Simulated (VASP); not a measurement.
# MnO (Fm-3m) in VASP: single point with LDA

Aim: the single point of MnO with LDA.

Everything below comes from runs of VASP 6.6.1. Logs are shortened: lines on timing, memory, paths and dates and some standing lists are left out, and cuts for length are marked.

### 1 The cell of the first run

It takes space group Fm-3m (No. 225, cubic). Conventional cell: a = 4.446 Å, b = 4.446 Å, c = 4.446 Å, α = 90.00°, β = 90.00°, γ = 90.00°. Within 2.9 Å of Mn (site symmetry m-3m) lie 6 O at 2.22 Å. O (site symmetry m-3m) has 6 Mn at 2.22 Å within 2.9 Å.

### 2 Single point, LDA, collinear spin, ferromagnetic start

Contents of INCAR:

```
PREC = Accurate ; ENCUT = 600
EDIFF = 1E-6 ; ISMEAR = 0
SIGMA = 0.15 ; LREAL = False
LASPH = True ; NELM = 200
ALGO = Normal ; ISIF = 2
LWAVE = False ; LCHARG = False
ISPIN = 2 ; MAGMOM = 5.2 0
LORBIT = 11 ; LMAXMIX = 4
GGA = CA ; NBANDS = 20
GGA_COMPAT = False
```

Contents of KPOINTS:

```
regular mesh
0
Gamma
  9 9 9
```

Contents of POSCAR:

```
MnO
1.0
    3.1437970000      0.0000000000      0.0000000000
    1.5718985000      2.7226080663      0.0000000000
    1.5718985000      0.9075360221      2.5668995016
Mn O
1 1
Direct
    0.0000000000      0.0000000000      0.0000000000
    0.5000000000      0.5000000000      0.5000000000
```

Potentials or basis: VASP PAW LDA potentials, release 64 (Mn_pv, O).

The run is started by

```console
$ cat potpaw_LDA.64/Mn_pv/POTCAR potpaw_LDA.64/O/POTCAR > POTCAR
$ mpirun -np 1 vasp_std > vasp.out
```

OUTCAR:

```text
PREC = Accurate
   ENCUT = 600
   EDIFF = 1E-6
   ISMEAR = 0
   LREAL = False
   LASPH = True
   NELM = 200
   ISIF = 2
   ISPIN = 2
   LORBIT = 11
   GGA = CA

 ion  position               nearest neighbor table
   1  0.000  0.000  0.000-   2 2.22   2 2.22   2 2.22   2 2.22   2 2.22   2 2.22
   2  0.500  0.500  0.500-   1 2.22   1 2.22   1 2.22   1 2.22   1 2.22   1 2.22

  LATTYP: Found a face centered cubic cell.
 ALAT       =     4.4460003547

  Lattice vectors:

 A1 = (   3.1437970000,   0.0000000000,   0.0000000000)
 A2 = (   1.5718985000,   2.7226080663,   0.0000000000)
 A3 = (   1.5718985000,   0.9075360221,   2.5668995016)

Analysis of symmetry for initial positions (statically):
=====================================================================
 Subroutine PRICEL returns:
 Original cell was already a primitive cell.

 Routine SETGRP: Setting up the symmetry group for a
 face centered cubic supercell.

 Subroutine GETGRP returns: Found 48 space group operations
 (whereof 48 operations were pure point group operations)
 out of a pool of 48 trial point group operations.

The static configuration has the point symmetry O_h .

Analysis of symmetry for dynamics (positions and initial velocities):
=====================================================================
 Subroutine PRICEL returns:
 Original cell was already a primitive cell.

 Routine SETGRP: Setting up the symmetry group for a
 face centered cubic supercell.

 Subroutine GETGRP returns: Found 48 space group operations
 (whereof 48 operations were pure point group operations)
 out of a pool of 48 trial point group operations.

The dynamic configuration has the point symmetry O_h .

Analysis of structural, dynamic, and magnetic symmetry:
=====================================================================
 Subroutine PRICEL returns:
 Original cell was already a primitive cell.

 Routine SETGRP: Setting up the symmetry group for a
 face centered cubic supercell.

 Subroutine GETGRP returns: Found 48 space group operations
 (whereof 48 operations were pure point group operations)
 out of a pool of 48 trial point group operations.

The overall configuration has the point symmetry O_h .

 Subroutine INISYM returns: Found 48 space group operations
 (whereof 48 operations are pure point group operations),
 and found     1 'primitive' translations

----------------------------------------------------------------------------------------

                                     Primitive cell

  volume of cell :      21.9709
[... 112 lines left out ...]
  Thomas-Fermi vector in A             =   2.663027
   LORBIT       =     11    0 simple, 1 ext, 2 COOP (PROOUT), +10 PAW based schemes
   GGA     = CA    functional components
   LHFCALC =     F    Hartree Fock is set to
   AEXX    =    0.0000 exact exchange contribution
   IVDW    =     0    specifies the selected vdW correction
   LEPSILON=     F    determine dielectric tensor
   LRPA    =     F    only Hartree local field effects (RPA)
 spin polarized calculation
 Gauss-broadening in eV      SIGMA  =   0.15
  energy-cutoff  :      600.00
  volume of cell :       21.97
 maximum number of plane-waves:       751
 NGX is ok and might be reduce to    28

 number of electron      18.9999997 magnetization       4.5839342

 Free energy of the ion-electron system (eV)
  ---------------------------------------------------
  ext. energy  EPLUGINS =         0.00000000
  ---------------------------------------------------
  free energy    TOTEN  =       -17.59338779 eV

  energy without entropy =      -17.58058290  energy(sigma->0) =      -17.58698535

 E-fermi :   7.1791     XC(G=0): -12.3859

 val. band max:        7.1698064757   @ k =  -0.4444   0.2222   0.1111
 cond. band min:       7.3090872197   @ k =   0.4444   0.2222   0.0000
 fundamental gap:      0.1392807441
 Fermi energy:         7.1791084580

 spin component 1

 k-point     1 :       0.0000    0.0000    0.0000
  band No.  band energies     occupation
      1     -42.5369      1.00000
      2     -42.5369      1.00000
      3     -42.5369      1.00000
      4     -12.8340      1.00000
      5       3.3731      1.00000
      6       3.3731      1.00000
[... 541 lines left out ...]
     19      32.8926      0.00000
     20      34.4216      0.00000

 [... further k-points ...]

 spin component 2

 k-point     1 :       0.0000    0.0000    0.0000
  band No.  band energies     occupation
      1     -38.4134      1.00000
      2     -38.4134      1.00000
      3     -38.4134      1.00000
      4     -12.3754      1.00000
      5       3.8088      1.00000
      6       3.8088      1.00000
[... 541 lines left out ...]
     19      33.7826      0.00000
     20      35.6378      0.00000

 [... further k-points ...]

------------------------ aborting loop because EDIFF is reached ----------------------------------------

  FORCE on cell =-STRESS in cart. coord.  units (eV):
  Direction    XX          YY          ZZ          XY          YZ          ZX
  --------------------------------------------------------------------------------------
  -------------------------------------------------------------------------------------
  Total       -2.2947917     -2.2947917     -2.2947917     -0.0000000     -0.0000000      0.0000000
  in kB     -167.3421546   -167.3421546   -167.3421546     -0.0000000     -0.0000000      0.0000000
  external PRESSURE =    -167.3421546 kB  Pullay stress =       0.0000000 kB

 VOLUME and BASIS-vectors are now :
 -----------------------------------------------------------------------------
  energy-cutoff  :      600.00
  volume of cell :       21.97
      direct lattice vectors                 reciprocal lattice vectors
     3.143797000  0.000000000  0.000000000     0.318086696 -0.183647439 -0.129858350
     1.571898500  2.722608066  0.000000000     0.000000000  0.367294879 -0.129858350
     1.571898500  0.907536022  2.566899502     0.000000000  0.000000000  0.389575049

 POSITION                                       TOTAL-FORCE (eV/Angst)
 -----------------------------------------------------------------------------------
      0.00000      0.00000      0.00000         0.000000     -0.000000      0.000000
      3.14380      1.81507      1.28345        -0.000000      0.000000      0.000000
 -----------------------------------------------------------------------------------
    total drift:                                0.000000      0.000000      0.000000

  FREE ENERGIE OF THE ION-ELECTRON SYSTEM (eV)
  ---------------------------------------------------
  free  energy   TOTEN  =       -17.5933877947 eV

  energy  without entropy=      -17.5805829008  energy(sigma->0) =      -17.58698535

 total charge

# of ion       s       p       d       tot
------------------------------------------
    1        0.207   6.177   4.994  11.377
    2        1.546   3.380   0.000   4.926
--------------------------------------------------
tot          1.753   9.557   4.994  16.303

 magnetization (x)

# of ion       s       p       d       tot
------------------------------------------
    1        0.029   0.020   4.105   4.154
    2        0.029   0.165   0.000   0.194
--------------------------------------------------
tot          0.058   0.185   4.105   4.348
```

stdout:

```text
POSCAR found type information on POSCAR MnO
 POSCAR found :  2 types and       2 ions
 scaLAPACK will be used
 LDA part: xc-table for (Slater(with rela. corr.)+CA(PZ))
 , standard interpolation
 POSCAR, INCAR and KPOINTS ok, starting setup
 FFT: planning ... GRIDC
 FFT: planning ... GRID_SOFT
 FFT: planning ... GRID
 WAVECAR not read
 entering main loop
```

Run time: 32 s. Hardware: 1 thread of Intel Xeon 8481C, shared host; peak memory 0.17 GiB.

What came out:

```yaml
Free_energy: -17.5934 eV
Pressure: -16.7 GPa
Net_moment: 4.58 μB per cell
Site_moments: Mn +4.15; O +0.19 μB
Valence_electrons_inside_the_program's_atomic_spheres: Mn 11.38; O 4.93
```

Caveat: the cell stands under tension; a cell with one magnetic atom can't hold antiferromagnetic order, which such compounds often take; semilocal functionals often make such compounds metallic where correlation or magnetic order opens a gap, which also shifts bond lengths. With open d or f shells a metallic result of LDA can be an artefact of self-interaction; +U or a hybrid may open a gap.
